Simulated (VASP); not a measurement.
Input of a VASP 6.6.1 run:

File INCAR:

```
SYSTEM = Se
ALGO = Normal
EDIFF = 1E-6
ENCUT = 500
GGA = PE
GGA_COMPAT = .False.
ISIF = 2
ISMEAR = -1
LASPH = .True.
LCHARG = .True.
LELF = .True.
LREAL = .False.
LVHAR = .True.
LWAVE = .False.
NBANDS = 9
NELM = 120
PREC = Accurate
SIGMA = 0.1
```

File KPOINTS:

```
k-points
0
Gamma
  16 16 15
  0 0 0
```

The input POSCAR:

```
Se
1.0
    2.4837992471      0.0000000000      0.0000000000
   -1.2418996235      2.1510332459      0.0000000000
    0.0000000000      0.0000000000      2.2908341721
Se
1
Direct
    0.0000000000      0.0000000000      0.0000000000
```

Potentials or basis: VASP PAW PBE potentials, release 64 (Se).

Launch:

```console
$ cat potpaw_PBE.64/Se/POTCAR > POTCAR
$ mpirun -np 1 vasp_std > vasp.out
```

(1) What does it give for the pressure?

(2) What does it give for the band gap on the k mesh?

Answers

(1) 141.6 GPa.

(2) zero (bands 3 and 4 overlap by 13.95 eV).

Caveat: the cell stands under pressure.

Timing: the PBE single point behind this took 14 s of wall time on one MPI rank of Intel Xeon 8481C. The host was shared with other jobs, which can slow a run.
